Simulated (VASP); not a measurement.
# Ti3SiN4 (P4/mmm) in VASP: further runs

Ti3SiN4 is run at these levels: PBE; tasks: single point.

All numbers are computed with VASP 6.6.1; they aren't measurements. Logs are shortened: lines on timing, memory, paths and dates and some standing lists are left out, and cuts for length are marked.

## Step 1: The cell of the first run

It takes space group P4/mmm (No. 123, tetragonal). Conventional cell: a = 2.973 Å, b = 2.973 Å, c = 8.401 Å, α = 90.00°, β = 90.00°, γ = 90.00°. Ti (site symmetry 4mm) has 6 N at 2.00 to 2.20 Å within 2.7 Å. Ti (site symmetry 4/mmm) has 6 N at 2.10 to 2.33 Å and 12 Ti at 2.90 to 2.97 Å within 3.0 Å. Si (site symmetry 4/mmm) has 6 N at 1.87 to 2.10 Å within 2.5 Å. N (site symmetry 4/mmm) has 6 Ti at 2.00 to 2.10 Å within 2.7 Å. Within 2.5 Å of N (site symmetry 4mm) lie 1 Si at 1.87 Å and 5 Ti at 2.13 to 2.33 Å. Within 3.0 Å of N (site symmetry 4/mmm) lie 4 Si at 2.10 Å and 2 Ti at 2.20 Å and 12 N at 2.82 to 2.97 Å.

## Step 2: Single point, PBE

INCAR reads:

```
PREC = Accurate
ENCUT = 600
EDIFF = 1E-6
ISMEAR = 0
SIGMA = 0.1
LREAL = F
LASPH = T
NELM = 120
ALGO = Normal
ISIF = 2
LWAVE = F
LCHARG = F
GGA = PE
NBANDS = 40
GGA_COMPAT = F
```

KPOINTS reads:

```
Automatic mesh
0
Gamma
  12 12 6
```

POSCAR reads:

```
Ti3SiN4
1.0
    2.9734699758      0.0000000000      0.0000000000
    0.0000000000      2.9734699758      0.0000000000
    0.0000000000      0.0000000000      8.4008797188
Ti Si N
3 1 4
Direct
    0.0000000000      0.0000000000      0.7385761379
    0.5000000000      0.5000000000      0.5000000000
    0.0000000000      0.0000000000      0.2614238621
    0.5000000000      0.5000000000      0.0000000000
    0.0000000000      0.0000000000      0.5000000000
    0.5000000000      0.5000000000      0.2230097609
    0.0000000000      0.0000000000      0.0000000000
    0.5000000000      0.5000000000      0.7769902391
```

Potentials or basis: VASP PAW PBE potentials, release 64 (Ti_sv, Si, N).

Command:

```console
$ cat potpaw_PBE.64/Ti_sv/POTCAR potpaw_PBE.64/Si/POTCAR potpaw_PBE.64/N/POTCAR > POTCAR
$ mpirun -np 1 vasp_std > vasp.out
```

OUTCAR:

```text
PREC = Accurate
   ENCUT = 600
   EDIFF = 1E-6
   ISMEAR = 0
   LREAL = F
   LASPH = T
   NELM = 120
   ISIF = 2
   GGA = PE

 ion  position               nearest neighbor table
   1  0.000  0.000  0.739-   5 2.00   8 2.13   8 2.13   8 2.13   8 2.13   7 2.20   2 2.90   2 2.90
                             2 2.90   2 2.90
   2  0.500  0.500  0.500-   5 2.10   5 2.10   5 2.10   5 2.10   8 2.33   6 2.33   3 2.90   3 2.90
                             1 2.90   3 2.90   1 2.90   1 2.90   3 2.90   1 2.90
   3  0.000  0.000  0.261-   5 2.00   6 2.13   6 2.13   6 2.13   6 2.13   7 2.20   2 2.90   2 2.90
                             2 2.90   2 2.90
   4  0.500  0.500  0.000-   6 1.87   8 1.87   7 2.10   7 2.10   7 2.10   7 2.10
   5  0.000  0.000  0.500-   1 2.00   3 2.00   2 2.10   2 2.10   2 2.10   2 2.10
   6  0.500  0.500  0.223-   4 1.87   3 2.13   3 2.13   3 2.13   3 2.13   2 2.33
   7  0.000  0.000  0.000-   4 2.10   4 2.10   4 2.10   4 2.10   1 2.20   3 2.20
   8  0.500  0.500  0.777-   4 1.87   1 2.13   1 2.13   1 2.13   1 2.13   2 2.33

  LATTYP: Found a simple tetragonal cell.
 ALAT       =     2.9734699758
 C/A-ratio  =     2.8252781387

  Lattice vectors:

 A1 = (   2.9734699758,   0.0000000000,   0.0000000000)
 A2 = (   0.0000000000,   2.9734699758,   0.0000000000)
 A3 = (   0.0000000000,   0.0000000000,   8.4008797188)

Analysis of symmetry for initial positions (statically):
=====================================================================
 Subroutine PRICEL returns:
 Original cell was already a primitive cell.

 Routine SETGRP: Setting up the symmetry group for a
 simple tetragonal supercell.

 Subroutine GETGRP returns: Found 16 space group operations
 (whereof 16 operations were pure point group operations)
 out of a pool of 16 trial point group operations.

The static configuration has the point symmetry D_4h.

Analysis of symmetry for dynamics (positions and initial velocities):
=====================================================================
 Subroutine PRICEL returns:
 Original cell was already a primitive cell.

 Routine SETGRP: Setting up the symmetry group for a
 simple tetragonal supercell.

 Subroutine GETGRP returns: Found 16 space group operations
 (whereof 16 operations were pure point group operations)
 out of a pool of 16 trial point group operations.

The dynamic configuration has the point symmetry D_4h.

 Subroutine INISYM returns: Found 16 space group operations
 (whereof 16 operations are pure point group operations),
 and found     1 'primitive' translations

----------------------------------------------------------------------------------------

                                     Primitive cell

  volume of cell :      74.2766

  direct lattice vectors                    reciprocal lattice vectors
     2.973469976  0.000000000  0.000000000     0.336307415  0.000000000  0.000000000
     0.000000000  2.973469976  0.000000000     0.000000000  0.336307415  0.000000000
     0.000000000  0.000000000  8.400879719     0.000000000  0.000000000  0.119035153

  length of vectors
     2.973469976  2.973469976  8.400879719     0.336307415  0.336307415  0.119035153

  position of ions in fractional coordinates (direct lattice)
     0.000000000  0.000000000  0.738576138
     0.500000000  0.500000000  0.500000000
     0.000000000  0.000000000  0.261423862
     0.500000000  0.500000000  0.000000000
     0.000000000  0.000000000  0.500000000
     0.500000000  0.500000000  0.223009761
     0.000000000  0.000000000  0.000000000
     0.500000000  0.500000000  0.776990239

  ion indices of the primitive-cell ions
   primitive index   ion index
                 1           1
                 2           2
                 3           3
                 4           4
                 5           5
                 6           6
                 7           7
                 8           8

----------------------------------------------------------------------------------------

 KPOINTS: Automatic mesh

Automatic generation of k-mesh.
 Grid dimensions read from file:
 generate k-points for:   12   12    6

 Generating k-lattice:

  Cartesian coordinates                     Fractional coordinates (reciprocal lattice)
     0.028025618  0.000000000  0.000000000     0.083333333  0.000000000  0.000000000
     0.000000000  0.028025618  0.000000000     0.000000000  0.083333333  0.000000000
     0.000000000  0.000000000  0.019839192     0.000000000  0.000000000  0.166666667

  Length of vectors
     0.028025618  0.028025618  0.019839192

  Shift w.r.t. Gamma in fractional coordinates (k-lattice)
     0.000000000  0.000000000  0.000000000

 Subroutine IBZKPT returns following result:
 ===========================================

 Found    112 irreducible k-points:

 Following reciprocal coordinates:
            Coordinates               Weight
  0.000000  0.000000  0.000000      1.000000
  0.083333  0.000000  0.000000      4.000000
  0.166667  0.000000  0.000000      4.000000
  0.250000  0.000000  0.000000      4.000000
  0.333333  0.000000  0.000000      4.000000
  0.416667  0.000000  0.000000      4.000000
[... 16 lines left out ...]
  0.333333  0.333333  0.000000      4.000000
  0.416667  0.333333  0.000000      8.000000
 [... further k-points ...]
   k-points           NKPTS =    112   k-points in BZ     NKDIM =    112   number of bands    NBANDS=     40
   number of dos      NEDOS =    301   number of ions     NIONS =      8
   total plane-waves  NPLWV =  40320
   dimension x,y,z NGX =    24 NGY =   24 NGZ =   70
   dimension x,y,z NGXF=    48 NGYF=   48 NGZF=  140
   ions per type =               3   1   4
   NGX,Y,Z   is equivalent  to a cutoff of  13.42, 13.42, 13.85 a.u.
   NGXF,Y,Z  is equivalent  to a cutoff of  26.84, 26.84, 27.70 a.u.
 SYSTEM =  unknown system
   PREC   = accura    normal or accurate (medium, high low for compatibility)
   ISTART =      0    job   : 0-new  1-cont  2-samecut
   ICHARG =      2    charge: 1-file 2-atom 10-const
   ISPIN  =      1    spin polarized calculation?
   LNONCOLLINEAR =      F non collinear calculations
   LSORBIT =      F    spin-orbit coupling
   LASPH  =      T    aspherical Exc in radial PAW
   ENCUT  =  600.0 eV  44.10 Ry    6.64 a.u.   5.94  5.94 16.78*2*pi/ulx,y,z
   NELM   =    120;   NELMIN=  2; NELMDL= -5     # of ELM steps
   EDIFF  = 0.1E-05   stopping-criterion for ELM
   LREAL  =      F    real-space projection
   EDIFFG = 0.1E-04   stopping-criterion for IOM
   NSW    =      0    number of steps for IOM
   IBRION =     -1    ionic relax: 0-MD 1-quasi-New 2-CG
   NFREE  =      0    steps in history (QN), initial steepest desc. (CG)
   ISIF   =      2    stress and relaxation
   ISYM   =      2    0-nonsym 1-usesym 2-fastsym
   POTIM  = 0.5000    time-step for ionic-motion
   TEBEG  =    0.0;   TEEND  =   0.0 temperature during run
   PSTRESS=    0.0 pullay stress
   NELECT =      60.0000    total number of electrons
   NUPDOWN=      -1.0000    fix difference up-down
   EMIN   =  10.00;   EMAX   =-10.00  energy-range for DOS
   EFERMI =   0.00;   METHOD = LEGACY
   ISMEAR =     0;   SIGMA  =   0.10  broadening in eV -4-tet -1-fermi 0-gaus
   EFERMI_NEDOS =   21; number of points for ismear=-14 and -15
   IALGO  =     38    algorithm
   IMIX   =      4    mixing-type and parameters
     AMIX     =   0.40;   BMIX     =  1.00
     AMIX_MAG =   1.60;   BMIX_MAG =  1.00
  volume/ion in A,a.u.               =       9.28        62.66
  Fermi-wavevector in a.u.,A,eV,Ry     =   1.524666  2.881200 31.628176  2.324605
  Thomas-Fermi vector in A             =   2.632941
   LORBIT       =      0    0 simple, 1 ext, 2 COOP (PROOUT), +10 PAW based schemes
   GGA     = PE    functional components
   LHFCALC =     F    Hartree Fock is set to
   AEXX    =    0.0000 exact exchange contribution
   IVDW    =     0    specifies the selected vdW correction
   LEPSILON=     F    determine dielectric tensor
   LRPA    =     F    only Hartree local field effects (RPA)
 non-spin polarized calculation
 Gauss-broadening in eV      SIGMA  =   0.10
  energy-cutoff  :      600.00
  volume of cell :       74.28
 maximum number of plane-waves:      2516
 NGX is ok and might be reduce to    24

 number of electron      59.9999986 magnetization

 Free energy of the ion-electron system (eV)
  ---------------------------------------------------
  ext. energy  EPLUGINS =         0.00000000
  ---------------------------------------------------
  free energy    TOTEN  =       -72.27101776 eV

  energy without entropy =      -72.25848994  energy(sigma->0) =      -72.26475385

 E-fermi :  11.8693     XC(G=0): -12.9142

 val. band max:       11.8648933465   @ k =   0.5000   0.1667   0.0000
 cond. band min:      11.8859255486   @ k =   0.0833   0.0833   0.0000
 fundamental gap:      0.0210322021
 Fermi energy:        11.8692827015

 k-point     1 :       0.0000    0.0000    0.0000
  band No.  band energies     occupation
      1     -45.8247      2.00000
      2     -45.7918      2.00000
      3     -45.6605      2.00000
      4     -22.2889      2.00000
      5     -22.1615      2.00000
      6     -22.0208      2.00000
[... 32 lines left out ...]
     39      14.0632      0.00000
     40      14.0632      0.00000

 k-point     2 :       0.0833    0.0000    0.0000
  band No.  band energies     occupation
      1     -45.8205      2.00000
      2     -45.7893      2.00000
      3     -45.6597      2.00000
      4     -22.2824      2.00000
      5     -22.1829      2.00000
      6     -22.0291      2.00000
[... 32 lines left out ...]
     39      14.1455      0.00000
     40      14.1971      0.00000

 k-point     3 :       0.1667    0.0000    0.0000
  band No.  band energies     occupation
      1     -45.8089      2.00000
      2     -45.7826      2.00000
      3     -45.6579      2.00000
      4     -22.2687      2.00000
      5     -22.2424      2.00000
      6     -22.0651      2.00000
[... 32 lines left out ...]
     39      14.3565      0.00000
     40      14.6519      0.00000

 k-point     4 :       0.2500    0.0000    0.0000
  band No.  band energies     occupation
      1     -45.7923      2.00000
      2     -45.7735      2.00000
      3     -45.6560      2.00000
      4     -22.3240      2.00000
      5     -22.2789      2.00000
      6     -22.1351      2.00000
[... 32 lines left out ...]
     39      14.6228      0.00000
     40      15.3535      0.00000
[... 772 lines left out ...]
     39      14.6698      0.00000
     40      15.5837      0.00000

 k-point    23 :       0.3333    0.3333    0.0000
  band No.  band energies     occupation
      1     -45.7412      2.00000
      2     -45.7379      2.00000
      3     -45.6350      2.00000
      4     -22.3197      2.00000
      5     -22.2863      2.00000
      6     -22.2454      2.00000
[... 32 lines left out ...]
     39      14.6354      0.00000
     40      15.2243      0.00000

 k-point    24 :       0.4167    0.3333    0.0000
  band No.  band energies     occupation
      1     -45.7328      2.00000
      2     -45.7314      2.00000
      3     -45.6302      2.00000
      4     -22.3499      2.00000
      5     -22.3240      2.00000
      6     -22.2742      2.00000
[... 32 lines left out ...]
     39      14.5851      0.00000
     40      15.2334      0.00000

 [... further k-points ...]

------------------------ aborting loop because EDIFF is reached ----------------------------------------

  FORCE on cell =-STRESS in cart. coord.  units (eV):
  Direction    XX          YY          ZZ          XY          YZ          ZX
  --------------------------------------------------------------------------------------
  -------------------------------------------------------------------------------------
  Total        0.0992362      0.0992362      0.0976725      0.0000000     -0.0000000      0.0000000
  in kB        2.1405671      2.1405671      2.1068366      0.0000000     -0.0000000      0.0000000
  external PRESSURE =       2.1293236 kB  Pullay stress =       0.0000000 kB

 VOLUME and BASIS-vectors are now :
 -----------------------------------------------------------------------------
  energy-cutoff  :      600.00
  volume of cell :       74.28
      direct lattice vectors                 reciprocal lattice vectors
     2.973469976  0.000000000  0.000000000     0.336307415  0.000000000  0.000000000
     0.000000000  2.973469976  0.000000000     0.000000000  0.336307415  0.000000000
     0.000000000  0.000000000  8.400879719     0.000000000  0.000000000  0.119035153

 POSITION                                       TOTAL-FORCE (eV/Angst)
 -----------------------------------------------------------------------------------
      0.00000      0.00000      6.20469         0.000000     -0.000000      0.007109
      1.48673      1.48673      4.20044         0.000000      0.000000      0.000000
      0.00000      0.00000      2.19619        -0.000000     -0.000000     -0.007109
      1.48673      1.48673      0.00000         0.000000      0.000000      0.000000
      0.00000      0.00000      4.20044         0.000000      0.000000      0.000000
      1.48673      1.48673      1.87348         0.000000      0.000000      0.001125
      0.00000      0.00000      0.00000         0.000000      0.000000      0.000000
      1.48673      1.48673      6.52740         0.000000     -0.000000     -0.001125
 -----------------------------------------------------------------------------------
    total drift:                                0.000000     -0.000000     -0.000000

  FREE ENERGIE OF THE ION-ELECTRON SYSTEM (eV)
  ---------------------------------------------------
  free  energy   TOTEN  =       -72.2710177605 eV

  energy  without entropy=      -72.2584899376  energy(sigma->0) =      -72.26475385
```

Wall time 9.9 min (1 thread of Oxide Virtual Turin-like, shared host); peak memory 0.4 GiB.

What came out:

```
Free energy            : -72.2710 eV
Pressure               : 0.2 GPa
Largest force          : 0.007 eV/Å
Band gap on the k mesh : zero (bands 30 and 31 overlap by 1.94 eV)
```

Forces on the atoms (eV/Å):
```
Ti   0.000  0.000  0.007
Ti   0.000  0.000  0.000
Ti   0.000  0.000 -0.007
Si   0.000  0.000  0.000
N    0.000  0.000  0.000
N    0.000  0.000  0.001
N    0.000  0.000  0.000
N    0.000  0.000 -0.001
```

(Part 1 of 2 ends here.)

The gap in the log of VASP goes by the Fermi energy; the results here count the filled bands.